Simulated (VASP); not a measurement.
Write the native input for VASP 6.6.1 that does the following.

* Task: relaxation of the atoms
* Functional: PBE
* Potentials or basis: VASP PAW PBE potentials, release 64 (Br, Cs_sv)
* Cutoff: 550 eV
* k mesh: 1 × 1 × 1
* Occupations: gaussian, width 0.03 eV
* Spin: no spin polarisation
* Tolerance level: standard
* Purpose: geometry
* Further INCAR settings: ALGO = Normal; EDIFF = 1e-07; NELMDL = -8; IBRION = 2; EDIFFG = -0.005; NSW = 120; ISIF = 0

The structure of BrCs lies in POSCAR:

```
CsBr
1.0
    9.0000000000      0.0000000000      0.0000000000
    0.0000000000      9.0000000000      0.0000000000
    0.0000000000      0.0000000000     13.0000000000
Br Cs
1 1
Direct
    0.5003740000      0.5018060000      0.3823430000
    0.4998250000      0.5072580000      0.6252790000
```

This cell differs from its parent crystal: atoms moved at random.

These files were run (other wordings do the same):

INCAR

```
GGA      = PE             # functional
ISMEAR   = 0              # smearing method
SIGMA    = 0.03           # smearing width, eV
LWAVE    = F              # write WAVECAR
LCHARG   = F              # write CHGCAR
ISIF     = 0              # what is computed and relaxed
NSW      = 120            # ionic steps
PREC     = Accurate       # precision mode
LASPH    = T              # aspherical terms in the spheres
LREAL    = F              # projectors in reciprocal space
ALGO     = Normal         # electronic algorithm
EDIFF    = 1E-7           # SCF threshold, eV
NELM     = 120            # most SCF steps
GGA_COMPAT= F            
IBRION   = 2              # ionic algorithm
EDIFFG   = -0.005         # ionic threshold
NELMIN   = 4            
ENCUT    = 550            # plane-wave cutoff, eV
EFERMI   = MIDGAP       
NELMDL   = -8
```

KPOINTS

```
k-points
0
Gamma
  1 1 1
```

Potentials or basis: VASP PAW PBE potentials, release 64 (Br, Cs_sv).

The run is started by

```console
$ cat potpaw_PBE.64/Br/POTCAR potpaw_PBE.64/Cs_sv/POTCAR > POTCAR
$ mpirun -np 1 vasp_gam > vasp.out
```

It gave:

```
Energy gained by relaxing       : 5.7 meV/atom
Ionic steps                     : 3
Largest force after relaxing    : 0.003 eV/Å
Gap between the frontier levels : 2.80 eV
```

Caveat: the cell differs from its parent crystal (atoms moved at random); spin-orbit coupling is left out, which moves the levels of the heavy elements.

It took 5.3 min on 1 thread of Intel(R) Xeon(R) Platinum 8259CL CPU @ 2.50GHz (Skylake/Cascade Lake), with other jobs on the host, peak memory 0.95 GiB.
